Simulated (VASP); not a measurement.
# BeB32N32 (a cell with a defect) in VASP: further runs, part 2 of 2

VASP 6.6.1. Earlier steps stand in the parts before.

**3. Single point, PBEsol, collinear spin**

Input file INCAR:

```
SYSTEM = BeB32N32
  PREC = Accurate
  ENCUT = 520
  EDIFF = 1E-6
  ISMEAR = -1
  SIGMA = 0.05
  LREAL = Auto
  LASPH = .True.
  NELM = 200
  ALGO = Normal
  ISIF = 2
  LWAVE = .False.
  LCHARG = .False.
  ISPIN = 2
  MAGMOM = 0 0 0 0 0 0 0 0.091 0 0.091 0 0 0 0 0 0 0 0 0.091 0 0 0 0 0 0 0 0 0 0.091 0 0 0 0 0 0 0 0 0 0 0 0.091 0.091 0 0 0 0 0 0 0.091 0 0.091 0 0 0 0 0 0.091 0 0 0 0.091 0 0 0 0.091
  LORBIT = 11
  GGA = PS
  NBANDS = 171
  NELECT = 257.0
  GGA_COMPAT = .False.
```

Input file KPOINTS:

```
Automatic mesh
0
Gamma
  1 1 1
  0 0 0
```

Input file POSCAR:

```
BeB32N32
1.0
    7.2115910000      0.0000000000      0.0000000000
    0.0000000000      7.2115910000      0.0000000000
    0.0000000000      0.0000000000      7.2115910000
B N Be
32 32 1
Direct
    0.0002510000      0.0000880000      0.9988340000
    0.9987790000      0.9986180000      0.4990070000
    0.9985850000      0.5004990000      0.9967560000
    0.9995510000      0.5029930000      0.5010530000
    0.5006680000      0.9984100000      0.9967610000
    0.5031570000      0.9993590000      0.5010530000
    0.5021320000      0.5019200000      0.9986510000
    0.5143150000      0.5141300000      0.5087470000
    0.2484590000      0.2482450000      0.9988130000
    0.2365180000      0.2361790000      0.5091270000
    0.2496420000      0.7516760000      0.9969110000
    0.2473910000      0.7509660000      0.5014360000
    0.7518790000      0.2494610000      0.9969330000
    0.7511310000      0.2472540000      0.5014160000
    0.7502080000      0.7500410000      0.9992170000
    0.7518250000      0.7516350000      0.4994330000
    0.2472880000      0.9993670000      0.2481200000
    0.2495980000      0.9987890000      0.7523110000
    0.2322770000      0.5174120000      0.2425420000
    0.2478380000      0.5022910000      0.7513480000
    0.7518570000      0.9983440000      0.2498030000
    0.7501770000      0.9999930000      0.7503780000
    0.7506950000      0.5027260000      0.2482830000
    0.7514710000      0.5003100000      0.7523880000
    0.9995560000      0.2471320000      0.2481330000
    0.9989550000      0.2494190000      0.7523080000
    0.9984930000      0.7516790000      0.2498140000
    0.0001750000      0.7499930000      0.7503840000
    0.5173000000      0.2322860000      0.2421710000
    0.5024660000      0.2476670000      0.7513290000
    0.5029110000      0.7505230000      0.2482700000
    0.5004890000      0.7512860000      0.7523990000
    0.1253470000      0.1251730000      0.1246220000
    0.1215050000      0.1213240000      0.6290820000
    0.1204220000      0.6307920000      0.1200750000
    0.1252390000      0.6257620000      0.6254890000
    0.6309480000      0.1202650000      0.1201230000
    0.6259340000      0.1250720000      0.6254550000
    0.6257670000      0.6256020000      0.1247640000
    0.6296040000      0.6294140000      0.6291910000
    0.3756080000      0.3752120000      0.1256250000
    0.3757060000      0.3755130000      0.6245400000
    0.3756560000      0.8754520000      0.1248380000
    0.3756610000      0.8754940000      0.6254580000
    0.8756360000      0.3754890000      0.1248480000
    0.8756510000      0.3754980000      0.6254520000
    0.8756240000      0.8754710000      0.1251190000
    0.8756120000      0.8754250000      0.6250950000
    0.3758060000      0.1242700000      0.3749870000
    0.3755870000      0.1255630000      0.8751510000
    0.3753710000      0.6263900000      0.3753060000
    0.3754980000      0.6252990000      0.8751940000
    0.8756570000      0.1252480000      0.3751010000
    0.8757040000      0.1252850000      0.8749100000
    0.8753460000      0.6256140000      0.3751390000
    0.8752440000      0.6255940000      0.8749690000
    0.1244700000      0.3756400000      0.3750270000
    0.1257460000      0.3754040000      0.8751690000
    0.1253890000      0.8754980000      0.3751030000
    0.1254700000      0.8755310000      0.8749110000
    0.6265340000      0.3751950000      0.3752750000
    0.6255030000      0.3753150000      0.8751750000
    0.6257920000      0.8751830000      0.3751340000
    0.6257720000      0.8750740000      0.8749710000
    0.3750160000      0.3749420000      0.3693430000
```

Potentials or basis: VASP PAW PBE potentials, release 64 (B, N, Be).

Command:

```bash
> cat potpaw_PBE.64/B/POTCAR potpaw_PBE.64/N/POTCAR potpaw_PBE.64/Be/POTCAR > POTCAR
> mpirun -np 1 vasp_gam > vasp.out
```

Wall time 5.3 min (1 thread of Intel Xeon (Emerald Rapids), shared host); peak memory 0.51 GiB.

The run converged. Its results:

```
Free energy                                           : -589.9421 eV
Largest force                                         : 0.261 eV/Å
Net moment                                            : 0.72 μB per cell
Site moments                                          : B +0.00, +0.01, +0.02 (each value once); N -0.00, +0.01 (each value once); Be -0.00 μB
Valence electrons inside the program's atomic spheres : B 2.04, 2.05, 2.03, 2.08, 2.07 (each value once); N 3.98, 4.01, 4.02, 3.91, 3.92, 3.97, 3.94, 3.99 (each value once); Be 1.58
```

Forces on the atoms (eV/Å):
```
B    0.124  0.122  0.026
B    0.098  0.101  0.120
B    0.083  0.144  0.002
B   -0.015  0.129  0.174
B    0.146  0.082  0.001
B    0.131 -0.011  0.170
B    0.175  0.176 -0.036
B    0.046  0.044  0.138
B   -0.071 -0.070 -0.084
B    0.033  0.045  0.050
B    0.032  0.039 -0.017
B    0.007  0.088  0.095
B    0.037  0.031 -0.019
B    0.086  0.002  0.094
B   -0.011 -0.013 -0.034
B   -0.018 -0.015  0.069
B    0.019  0.019  0.044
B    0.047  0.105  0.123
B    0.248 -0.068 -0.044
B    0.017  0.147  0.144
B    0.092  0.043  0.126
B    0.023  0.102  0.113
B    0.109  0.133  0.050
B    0.020  0.174  0.116
B    0.017  0.017  0.042
B    0.105  0.047  0.121
B    0.040  0.097  0.122
B    0.100  0.025  0.116
B   -0.056  0.243 -0.020
B    0.149  0.015  0.144
B    0.131  0.112  0.050
B    0.173  0.021  0.114
N   -0.045 -0.044 -0.008
N   -0.036 -0.037 -0.103
N   -0.036 -0.166  0.034
N   -0.051 -0.090 -0.099
N   -0.161 -0.041  0.020
N   -0.089 -0.053 -0.094
N   -0.096 -0.099 -0.020
N   -0.099 -0.095 -0.127
N   -0.057 -0.038  0.112
N   -0.066 -0.064 -0.201
N   -0.085 -0.070 -0.037
N   -0.086 -0.057 -0.119
N   -0.069 -0.085 -0.037
N   -0.052 -0.087 -0.119
N   -0.067 -0.069 -0.058
N   -0.055 -0.053 -0.109
N   -0.031  0.032 -0.066
N   -0.056 -0.062 -0.055
N   -0.098 -0.130 -0.101
N   -0.084 -0.098 -0.053
N   -0.068 -0.043 -0.097
N   -0.055 -0.076 -0.066
N   -0.025 -0.096 -0.109
N   -0.030 -0.101 -0.064
N    0.030 -0.029 -0.066
N   -0.061 -0.056 -0.054
N   -0.040 -0.072 -0.098
N   -0.077 -0.056 -0.065
N   -0.134 -0.092 -0.103
N   -0.098 -0.085 -0.052
N   -0.095 -0.029 -0.107
N   -0.102 -0.031 -0.065
Be   0.058  0.048  0.082
```

Levels at points of the mesh, in eV from the Fermi level:
Spin up:
```
           k point  band 125  band 126  band 127  band 128  band 129  band 130  band 131  band 132  band 133  band 134
(0.00, 0.00, 0.00)     -5.66     -3.94     -3.92     -3.86     -0.09      0.30      0.54      2.25      2.40      2.50
```
Spin down:
```tsv
k point	band 124	band 125	band 126	band 127	band 128	band 129	band 130	band 131	band 132	band 133
(0.00, 0.00, 0.00)	-5.67	-5.64	-3.93	-3.91	-3.85	0.09	0.33	0.56	2.32	2.47
```

Caveat: the k points lie up to 0.87 Å⁻¹ apart, too coarse for converged energies, forces and pressures; the cell carries a net charge on a neutralising background, which shifts energy and pressure; the cell is charged against a uniform background, so pressure and absolute levels hang on convention; the PAW data sets were made with another functional, which shifts forces and pressure a little.
